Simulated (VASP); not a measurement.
Runs of VASP 6.6.1 on Cd. The structure is that of space group R-3m (No. 166), or close to it. The cells are those of the table. 

```csv
cell,k mesh,further INCAR settings,gap on the mesh (eV),pressure (GPa)
"a = 3.086 Å, angles 63.8°, 1 atom",18 × 18 × 18,ALGO = Fast; EDIFF = 1e-07; NBANDS = 12,none,1.0
"a = 3.017, b = 3.017, c = 3.003 Å, angles 62.7, 62.7, 63.6°, 1 atom",14 × 14 × 14,ALGO = Fast; EDIFF = 1e-07; NBANDS = 12,none,6.3
"a = 3.144 Å, angles 64.4°, 1 atom",18 × 18 × 18,ALGO = Fast; EDIFF = 1e-06; NBANDS = 12,none,(b)
"a = 3.034, b = 3.034, c = 3.112 Å, angles 62.6, 62.6, 64.1°, 1 atom",14 × 14 × 14,ALGO = Fast; EDIFF = 1e-06; NBANDS = 12,none,(a)
"a = 3.209, b = 3.233, c = 3.123 Å, angles 62.6, 64.7, 63.1°, 1 atom",14 × 14 × 14,ALGO = Fast; EDIFF = 1e-07; NBANDS = 12,none,-2.3
"a = 3.147 Å, angles 63.7°, 1 atom",18 × 18 × 18,ALGO = Fast; EDIFF = 1e-07; NBANDS = 12,none,-1.3
```

Alike in all rows: task single point; level PBE; potentials or basis VASP PAW PBE potentials, release 64 (Cd); no spin polarisation; cutoff (eV) 520; smearing gaussian 0.1 eV.

**Question.** Estimate the missing entries.

**Answer.** (a) 3.2; (b) -1.5.

Caveats: the cell stands under pressure (at least some runs).

A k mesh can miss the band edges, and the runs leave out spin-orbit coupling on Cd.

A gap of «none» marks levels without a gap at the run's occupations.

Cost: 6 timed runs behind this (PBE single point) took 2.6 to 6.7 min of wall time each (median 3.2 min), on one MPI rank of AMD EPYC 7R43 (Zen 3). Launch command: `mpirun -np 1 vasp_std > vasp.out`. The hosts were shared with other jobs.
